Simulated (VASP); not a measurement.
Wanted: the native input for a VASP 6.6.1 run.

* Task: single point
* Functional: PBE
* Dispersion: D3(BJ)
* Potentials or basis: VASP PAW PBE potentials, release 64 (Ta_pv, S)
* Cutoff: 400 eV
* k mesh: 15 × 15 × 1
* Occupations: gaussian, width 0.1 eV
* Spin: no spin polarisation
* Dipole correction: yes
* Further INCAR settings: ALGO = Normal; EDIFF = 1e-06; NBANDS = 18; NELMDL = -8

The structure of TaS2 lies in POSCAR:

```
TaS2
1.0
    3.4780000000      0.0000000000      0.0000000000
   -1.7390000000      3.0120363544      0.0000000000
    0.0000000000      0.0000000000     32.0000000000
Ta S
1 2
Direct
    0.0000000000      0.0000000000      0.5000000000
    0.3333333333      0.6666666667      0.5469375000
    0.6666666667      0.3333333333      0.4530625000
```

The input as run:

INCAR

```
PREC = Accurate ; ENCUT = 400
EDIFF = 1E-6 ; ISMEAR = 0
SIGMA = 0.1 ; LREAL = F
LASPH = T ; NELM = 120
ALGO = Normal ; ISIF = 2
LWAVE = F ; LCHARG = F
LDIPOL = T ; IDIPOL = 3
DIPOL = 0.5 0.5 0.500 ; GGA = PE
IVDW = 12 ; NBANDS = 18
GGA_COMPAT = F ; NELMDL = -8
```

KPOINTS

```
regular mesh
0
Gamma
  15 15 1
```

Potentials or basis: VASP PAW PBE potentials, release 64 (Ta_pv, S).

The run is started by

```bash
$ cat potpaw_PBE.64/Ta_pv/POTCAR potpaw_PBE.64/S/POTCAR > POTCAR
$ mpirun -np 1 vasp_std > vasp.out
```

It gave:

- Largest force: 0.244 eV/Å
- Band gap on the k mesh: zero (an odd number of electrons rules out a gap without spin polarisation)
- Dispersion energy per atom: -0.264 eV

Caveat: spin-orbit coupling is left out, which moves the levels of the heavy elements; an odd number of electrons without spin polarisation forces a metal; a magnetic or distorted state may lie lower.

Run time: 4.1 min on 1 thread of Intel(R) Xeon(R) Processor (Emerald Rapids), with other jobs on the host, peak memory 0.37 GiB.
